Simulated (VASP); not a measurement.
# Ga2Ag2Se3 (P1) in VASP: notebook, part 2 of 2

VASP 6.6.1. The steps go on from the part before.

### 4 Single point, PBE

Contents of INCAR:

```
PREC = Accurate ; ENCUT = 400
EDIFF = 1E-6 ; ISMEAR = -1
SIGMA = 0.1 ; LREAL = False
LASPH = True ; NELM = 120
ALGO = Normal ; ISIF = 2
LWAVE = False ; LCHARG = False
GGA = PE ; NBANDS = 42
GGA_COMPAT = False
```

Contents of KPOINTS:

```
Automatic mesh
0
Gamma
  3 3 3
```

Contents of POSCAR:

```
Ga2Ag2Se3
1.0
    0.0000000000      6.0491190000      0.0000002700
    6.0491190000      0.0000000000      0.0000002700
    3.0245597500      3.0245597500     -5.5093267300
Ag Ga Se
2 2 3
Direct
    0.0384745312      0.0975340405      0.0005723089
    0.8073237761      0.3153222136      0.3398072750
    0.4815252056      0.4662403351      0.0669594079
    0.0976234708      0.5204111528      0.6506401494
    0.5234939658      0.0626585946      0.2917587279
    0.7736431218      0.7700520204      0.6816911759
    0.1470106713      0.6549396772      0.2240798698
```

Potentials or basis: VASP PAW PBE potentials, release 64 (Ag, Ga_d, Se).

Run with:

```console
$ cat potpaw_PBE.64/Ag/POTCAR potpaw_PBE.64/Ga_d/POTCAR potpaw_PBE.64/Se/POTCAR > POTCAR
$ mpirun -np 1 vasp_std > vasp.out
```

OUTCAR:

```text
PREC = Accurate
   ENCUT = 400
   EDIFF = 1E-6
   ISMEAR = -1
   LREAL = False
   LASPH = True
   NELM = 120
   ISIF = 2
   GGA = PE

 ion  position               nearest neighbor table
   1  0.038  0.098  0.001-   4 2.54   7 2.70   5 2.83   2 3.02
   2  0.807  0.315  0.340-   7 2.49   5 2.52   1 3.02   6 3.06   3 3.18
   3  0.482  0.466  0.067-   6 2.31   5 2.35   7 2.40   2 3.18
   4  0.098  0.520  0.651-   6 2.47   1 2.54   7 2.59
   5  0.523  0.063  0.292-   3 2.35   2 2.52   1 2.83
   6  0.774  0.770  0.682-   3 2.31   4 2.47   2 3.06
   7  0.147  0.655  0.224-   3 2.40   2 2.49   4 2.59   1 2.70

  LATTYP: Found a body centered tetragonal cell.
 ALAT       =     6.0491190000
 C/A-ratio  =     1.8215303749

  Lattice vectors:

 A1 = (  -3.0245597500,   3.0245592500,   5.5093270000)
 A2 = (   3.0245592500,  -3.0245597500,   5.5093270000)
 A3 = (   3.0245597500,   3.0245597500,  -5.5093267300)

Analysis of symmetry for initial positions (statically):
=====================================================================
 Subroutine PRICEL returns:
 Original cell was already a primitive cell.

 Routine SETGRP: Setting up the symmetry group for a
 body centered tetragonal supercell.

 Subroutine GETGRP returns: Found  1 space group operations
 (whereof  1 operations were pure point group operations)
 out of a pool of 16 trial point group operations.

The static configuration has the point symmetry C_1 .

Analysis of symmetry for dynamics (positions and initial velocities):
=====================================================================
 Subroutine PRICEL returns:
 Original cell was already a primitive cell.

 Routine SETGRP: Setting up the symmetry group for a
 body centered tetragonal supercell.

 Subroutine GETGRP returns: Found  1 space group operations
 (whereof  1 operations were pure point group operations)
 out of a pool of 16 trial point group operations.

The dynamic configuration has the point symmetry C_1 .

 Subroutine INISYM returns: Found  1 space group operations
 (whereof  1 operations are pure point group operations),
 and found     1 'primitive' translations

----------------------------------------------------------------------------------------

                                     Primitive cell

  volume of cell :     201.5964

  direct lattice vectors                    reciprocal lattice vectors
     0.000000000  6.049119000  0.000000270    -0.000000004  0.165313325  0.090755194
     6.049119000  0.000000000  0.000000270     0.165313325 -0.000000004  0.090755194
     3.024559750  3.024559750 -5.509326730     0.000000008  0.000000008 -0.181510373

  length of vectors
     6.049119000  6.049119000  6.974855151     0.188586852  0.188586852  0.181510373

  position of ions in fractional coordinates (direct lattice)
     0.038474531  0.097534041  0.000572309
     0.807323776  0.315322214  0.339807275
     0.481525206  0.466240335  0.066959408
     0.097623471  0.520411153  0.650640149
     0.523493966  0.062658595  0.291758728
     0.773643122  0.770052020  0.681691176
     0.147010671  0.654939677  0.224079870

[... 41 lines left out ...]
 -0.333333 -0.000000 -0.333333      2.000000
  0.000000  0.333333 -0.000000      2.000000
  0.333333  0.333333  0.000000      2.000000
  0.333333 -0.333333 -0.333333      2.000000
 -0.333333 -0.333333  0.333333      2.000000
 -0.333333  0.333333 -0.333333      2.000000
 -0.333333  0.333333  0.000000      2.000000
  0.333333  0.333333  0.333333      2.000000
  0.000000  0.000000  0.333333      2.000000
 -0.333333  0.000000  0.333333      2.000000
 -0.000000  0.333333 -0.333333      2.000000
   k-points           NKPTS =     14   k-points in BZ     NKDIM =     14   number of bands    NBANDS=     42
   number of dos      NEDOS =    301   number of ions     NIONS =      7
   total plane-waves  NPLWV =  76800
   dimension x,y,z NGX =    40 NGY =   40 NGZ =   48
   dimension x,y,z NGXF=    80 NGYF=   80 NGZF=   96
   ions per type =               2   2   3
   NGX,Y,Z   is equivalent  to a cutoff of  10.99, 10.99, 11.44 a.u.
   NGXF,Y,Z  is equivalent  to a cutoff of  21.99, 21.99, 22.88 a.u.
 SYSTEM =  unknown system
   PREC   = accura    normal or accurate (medium, high low for compatibility)
   ISTART =      0    job   : 0-new  1-cont  2-samecut
   ICHARG =      2    charge: 1-file 2-atom 10-const
   ISPIN  =      1    spin polarized calculation?
   LNONCOLLINEAR =      F non collinear calculations
   LSORBIT =      F    spin-orbit coupling
   LASPH  =      T    aspherical Exc in radial PAW
   ENCUT  =  400.0 eV  29.40 Ry    5.42 a.u.   9.86  9.86 11.37*2*pi/ulx,y,z
   NELM   =    120;   NELMIN=  2; NELMDL= -5     # of ELM steps
   EDIFF  = 0.1E-05   stopping-criterion for ELM
   LREAL  =      F    real-space projection
   EDIFFG = 0.1E-04   stopping-criterion for IOM
   NSW    =      0    number of steps for IOM
   IBRION =     -1    ionic relax: 0-MD 1-quasi-New 2-CG
   NFREE  =      0    steps in history (QN), initial steepest desc. (CG)
   ISIF   =      2    stress and relaxation
   ISYM   =      2    0-nonsym 1-usesym 2-fastsym
   POTIM  = 0.5000    time-step for ionic-motion
   TEBEG  =    0.0;   TEEND  =   0.0 temperature during run
   PSTRESS=    0.0 pullay stress
   NELECT =      66.0000    total number of electrons
   NUPDOWN=      -1.0000    fix difference up-down
   EMIN   =  10.00;   EMAX   =-10.00  energy-range for DOS
   EFERMI =   0.00;   METHOD = LEGACY
   ISMEAR =    -1;   SIGMA  =   0.10  broadening in eV -4-tet -1-fermi 0-gaus
   EFERMI_NEDOS =   21; number of points for ismear=-14 and -15
   IALGO  =     38    algorithm
   IMIX   =      4    mixing-type and parameters
     AMIX     =   0.40;   BMIX     =  1.00
     AMIX_MAG =   1.60;   BMIX_MAG =  1.00
  volume/ion in A,a.u.               =      28.80       194.35
  Fermi-wavevector in a.u.,A,eV,Ry     =   1.128310  2.132197 17.321360  1.273084
  Thomas-Fermi vector in A             =   2.265000
   LORBIT       =      0    0 simple, 1 ext, 2 COOP (PROOUT), +10 PAW based schemes
   GGA     = PE    functional components
   LHFCALC =     F    Hartree Fock is set to
   AEXX    =    0.0000 exact exchange contribution
   IVDW    =     0    specifies the selected vdW correction
   LEPSILON=     F    determine dielectric tensor
   LRPA    =     F    only Hartree local field effects (RPA)
 non-spin polarized calculation
  energy-cutoff  :      400.00
  volume of cell :      201.60
 maximum number of plane-waves:      3672
   NGX = 19   NGY = 19   NGZ = 23

 number of electron      66.0000008 magnetization

 Free energy of the ion-electron system (eV)
  ---------------------------------------------------
  ext. energy  EPLUGINS =         0.00000000
  ---------------------------------------------------
  free energy    TOTEN  =       -22.85543750 eV

  energy without entropy =      -22.85484024  energy(sigma->0) =      -22.85513887

 E-fermi :   2.5493     XC(G=0):  -8.6033

 val. band max:        1.8099668640   @ k =  -0.3333  -0.3333   0.3333
 cond. band min:       3.1762679694   @ k =   0.0000   0.0000   0.3333
 fundamental gap:      1.3663011054
 Fermi energy:         2.5493385565

 k-point     1 :       0.0000    0.0000    0.0000
  band No.  band energies     occupation
      1     -12.9541      2.00000
      2     -12.8841      2.00000
      3     -12.8408      2.00000
      4     -12.7966      2.00000
      5     -12.7702      2.00000
      6     -12.2985      2.00000
[... 619 lines left out ...]
     41       7.4993      0.00000
     42       8.0711      0.00000

------------------------ aborting loop because EDIFF is reached ----------------------------------------

  FORCE on cell =-STRESS in cart. coord.  units (eV):
  Direction    XX          YY          ZZ          XY          YZ          ZX
  --------------------------------------------------------------------------------------
  -------------------------------------------------------------------------------------
  Total       -0.1830526      0.6565472      1.8200670      0.3258700      0.7957457     -1.4477199
  in kB       -1.4548011      5.2178755     14.4648902      2.5898350      6.3241485    -11.5056806
  external PRESSURE =       6.0759882 kB  Pullay stress =       0.0000000 kB

 VOLUME and BASIS-vectors are now :
 -----------------------------------------------------------------------------
  energy-cutoff  :      400.00
  volume of cell :      201.60
      direct lattice vectors                 reciprocal lattice vectors
     0.000000000  6.049119000  0.000000270    -0.000000004  0.165313325  0.090755194
     6.049119000  0.000000000  0.000000270     0.165313325 -0.000000004  0.090755194
     3.024559750  3.024559750 -5.509326730     0.000000008  0.000000008 -0.181510373

 POSITION                                       TOTAL-FORCE (eV/Angst)
 -----------------------------------------------------------------------------------
      0.59173      0.23447     -0.00315        -0.067777     -0.055666     -0.000582
      2.93519      5.91136     -1.87211        -0.094355     -0.057276     -0.045798
      3.02287      3.11533     -0.36890         0.020267     -0.000830      0.017547
      5.11593      2.55844     -3.58459        -0.023954      0.089424      0.013956
      1.26147      4.04912     -1.60739        -0.086976     -0.086224      0.031950
      6.71995      6.74167     -3.75566         0.295176      0.206712      0.027636
      4.63955      1.56703     -1.23453        -0.042382     -0.096140     -0.044710
 -----------------------------------------------------------------------------------
    total drift:                                0.000147     -0.000456     -0.000517

  FREE ENERGIE OF THE ION-ELECTRON SYSTEM (eV)
  ---------------------------------------------------
  free  energy   TOTEN  =       -22.8554375040 eV

  energy  without entropy=      -22.8548402436  energy(sigma->0) =      -22.85513887
```

Run time: 2 min. Hardware: 1 thread of Intel Xeon 8481C, shared host; peak memory 0.29 GiB.

Results:

```yaml
Free_energy: -22.8554 eV
Pressure: 0.6 GPa
Largest_force: 0.361 eV/Å
Band_gap_on_the_k_mesh: 1.37 eV
```

Forces in eV/Å, atoms in the order of the input:
```
Ag  -0.068 -0.056 -0.001
Ag  -0.094 -0.057 -0.046
Ga   0.020 -0.001  0.018
Ga  -0.024  0.089  0.014
Se  -0.087 -0.086  0.032
Se   0.295  0.207  0.028
Se  -0.042 -0.096 -0.045
```

A k mesh can miss the band edges.

### 5 Single point, PBE

Contents of INCAR:

```
SYSTEM = Ga2Ag2Se3
PREC = Accurate
ENCUT = 400
EDIFF = 1E-6
ISMEAR = -1
SIGMA = 0.1
LREAL = .False.
LASPH = .True.
NELM = 120
ALGO = Normal
ISIF = 2
LWAVE = .False.
LCHARG = .False.
GGA = PE
NBANDS = 42
GGA_COMPAT = .False.
```

Contents of KPOINTS:

```
regular mesh
0
Gamma
  3 3 3
  0 0 0
```

Contents of POSCAR:

```
Ga2Ag2Se3
1.0
    0.0000000000      6.0491190000      0.0000002700
    6.0491190000      0.0000000000      0.0000002700
    3.0245597500      3.0245597500     -5.5093267300
Ag Ga Se
2 2 3
Direct
    0.0566330182      0.1443370293      0.0146134107
    0.8713718447      0.4158314594      0.2957518091
    0.4555081515      0.4197966703      0.0781683965
    0.0116568051      0.5124259254      0.6557739845
    0.5752745540      0.0912801079      0.3300717618
    0.5281029583      0.4642409314      0.7020054278
    0.2472289671      0.7255222524      0.1774048465
```

Run with:

```console
$ cat potpaw_PBE.64/Ag/POTCAR potpaw_PBE.64/Ga_d/POTCAR potpaw_PBE.64/Se/POTCAR > POTCAR
$ mpirun -np 1 vasp_std > vasp.out
```

Wall time 2.1 min (1 thread of Intel Xeon 8481C, shared host); peak memory 0.29 GiB.

Results (log left out):

```yaml
Free_energy: -22.6675 eV
Pressure: 0.9 GPa
Largest_force: 0.023 eV/Å
Band_gap_on_the_k_mesh: 0.90 eV
```

Forces in eV/Å, atoms in the order of the input:
```
Ag   0.003  0.001  0.005
Ag  -0.003 -0.008 -0.006
Ga   0.000  0.003  0.001
Ga   0.005  0.013 -0.014
Se  -0.010  0.003 -0.012
Se  -0.008 -0.015  0.015
Se   0.013  0.003  0.010
```

Stress tensor (GPa, compression positive):
```
 0.92  0.64 -0.31
 0.64  0.01 -0.56
-0.31 -0.56  1.65
```

Levels at points of the mesh, in eV from the valence-band top:
```csv
k point,band 29,band 30,band 31,band 32,band 33,band 34,band 35,band 36,band 37,band 38
"(0.00, 0.00, 0.00)",-2.48,-1.87,-1.26,-0.94,-0.69,0.90,2.07,2.37,3.29,3.84
```

### 6 Single point, PBE

Contents of INCAR:

```
ALGO = Normal ; EDIFF = 1E-6
ENCUT = 400 ; GGA = PE
GGA_COMPAT = False ; ISIF = 2
ISMEAR = -1 ; LASPH = True
LCHARG = False ; LREAL = False
LWAVE = False ; NBANDS = 42
NELM = 120 ; PREC = Accurate
SIGMA = 0.1
```

Contents of KPOINTS:

```
k-points
0
Gamma
  3 3 3
```

Contents of POSCAR:

```
Ga2Ag2Se3
1.0
    0.0000000000      6.0491190000      0.0000002700
    6.0491190000      0.0000000000      0.0000002700
    3.0245597500      3.0245597500     -5.5093267300
Ag Ga Se
2 2 3
Direct
   -0.0489068115     -0.0480794183      0.1437019463
    0.7268685670      0.3718593499      0.4316504381
    0.6659904595      0.5221910070     -0.1300247225
    0.1991854418      0.7092392199      0.5207811019
    0.5526982417      0.1136138065      0.2748739100
    0.3344080978      0.3852525266      0.7871855141
    0.1922140242      0.6056342264      0.2239021710
```

Potentials or basis: VASP PAW PBE potentials, release 64 (Ag, Ga_d, Se).

Run with:

```console
$ cat potpaw_PBE.64/Ag/POTCAR potpaw_PBE.64/Ga_d/POTCAR potpaw_PBE.64/Se/POTCAR > POTCAR
$ mpirun -np 1 vasp_std > vasp.out
```

OUTCAR:

```text
EDIFF = 1E-6
   ENCUT = 400
   GGA = PE
   ISIF = 2
   ISMEAR = -1
   LASPH = True
   LREAL = False
   NELM = 120
   PREC = Accurate

 ion  position               nearest neighbor table
   1  0.951  0.952  0.144-   5 2.54   7 2.55   6 2.79   2 3.12
   2  0.727  0.372  0.432-   7 2.59   6 2.62   5 2.69   1 3.12
   3  0.666  0.522  0.870-   6 2.54   5 2.61   4 2.90
   4  0.199  0.709  0.521-   7 2.43   6 2.47   5 2.58   3 2.90
   5  0.553  0.114  0.275-   1 2.54   4 2.58   3 2.61   2 2.69
   6  0.334  0.385  0.787-   4 2.47   3 2.54   2 2.62   1 2.79
   7  0.192  0.606  0.224-   4 2.43   1 2.55   2 2.59

  LATTYP: Found a body centered tetragonal cell.
 ALAT       =     6.0491190000
 C/A-ratio  =     1.8215303749

  Lattice vectors:

 A1 = (  -3.0245597500,   3.0245592500,   5.5093270000)
 A2 = (   3.0245592500,  -3.0245597500,   5.5093270000)
 A3 = (   3.0245597500,   3.0245597500,  -5.5093267300)

Analysis of symmetry for initial positions (statically):
=====================================================================
 Subroutine PRICEL returns:
 Original cell was already a primitive cell.
[... 172 lines left out ...]
 fundamental gap:      0.8204811857
 Fermi energy:         2.3630595498

 k-point     1 :       0.0000    0.0000    0.0000
  band No.  band energies     occupation
      1     -12.7801      2.00000
      2     -12.7575      2.00000
      3     -12.7069      2.00000
      4     -12.6751      2.00000
      5     -12.6446      2.00000
      6     -12.5217      2.00000
[... 619 lines left out ...]
     41       7.7295      0.00000
     42       8.2387      0.00000

------------------------ aborting loop because EDIFF is reached ----------------------------------------

  FORCE on cell =-STRESS in cart. coord.  units (eV):
  Direction    XX          YY          ZZ          XY          YZ          ZX
  --------------------------------------------------------------------------------------
  -------------------------------------------------------------------------------------
  Total       -0.7099493     -2.4973347     -2.5532322     -0.9437311     -1.9989098     -0.9116592
  in kB       -5.6422860    -19.8474414    -20.2916841     -7.5002551    -15.8862344     -7.2453656
  external PRESSURE =     -15.2604705 kB  Pullay stress =       0.0000000 kB

 VOLUME and BASIS-vectors are now :
 -----------------------------------------------------------------------------
  energy-cutoff  :      400.00
  volume of cell :      201.60
      direct lattice vectors                 reciprocal lattice vectors
     0.000000000  6.049119000  0.000000270    -0.000000004  0.165313325  0.090755194
     6.049119000  0.000000000  0.000000270     0.165313325 -0.000000004  0.090755194
     3.024559750  3.024559750 -5.509326730     0.000000008  0.000000008 -0.181510373

 POSITION                                       TOTAL-FORCE (eV/Angst)
 -----------------------------------------------------------------------------------
      6.19292      6.18791     -0.79170         0.009679     -0.000783      0.005822
      3.55497      5.70247     -2.37810        -0.004085      0.003419      0.001526
      5.79009      6.65995     -4.79298         0.011731      0.000956      0.003267
      5.86541      2.78003     -2.86915         0.007515     -0.000093     -0.008670
      1.51864      4.17471     -1.51437         0.000845      0.002352     -0.003852
      4.71133      4.40376     -4.33686        -0.014009     -0.006288     -0.000975
      4.34076      1.83993     -1.23355        -0.011676      0.000437      0.002883
 -----------------------------------------------------------------------------------
    total drift:                               -0.000328     -0.000162     -0.000685

  FREE ENERGIE OF THE ION-ELECTRON SYSTEM (eV)
  ---------------------------------------------------
  free  energy   TOTEN  =       -23.1142801746 eV

  energy  without entropy=      -23.1062700198  energy(sigma->0) =      -23.11027510
```

Run time: 1.7 min. Hardware: 1 thread of Intel Xeon 8481C, shared host; peak memory 0.29 GiB.

Results:

```
Free energy            : -23.1143 eV
Pressure               : -1.5 GPa
Largest force          : 0.015 eV/Å
Band gap on the k mesh : 0.82 eV
```

Forces in eV/Å, atoms in the order of the input:
```
Ag   0.010 -0.001  0.006
Ag  -0.004  0.003  0.002
Ga   0.012  0.001  0.003
Ga   0.008  0.000 -0.009
Se   0.001  0.002 -0.004
Se  -0.014 -0.006 -0.001
Se  -0.012  0.000  0.003
```

### 7 Summary

| cell | gap on the mesh (eV) | pressure (GPa) | largest force (eV/Å) |
| --- | --- | --- | --- |
| as given, atomic positions A | 0.82 | -1.5 | 0.02 |
| as given, atomic positions B | 1.24 | -1.2 | 0.37 |
| as given, atomic positions C | 1.37 | 0.6 | 0.36 |
| as given, atomic positions D | 0.90 | 0.9 | 0.02 |
| as given, atomic positions E | 0.82 | -1.5 | 0.02 |

Alike in all rows: task single point; level PBE; potentials or basis VASP PAW PBE potentials, release 64 (Ag, Ga_d, Se); no spin polarisation; k mesh 3 × 3 × 3; cutoff (eV) 400; smearing fermi-dirac 0.1 eV.

Total energies depend on the potentials used, so only differences within one code and one set of settings carry meaning.
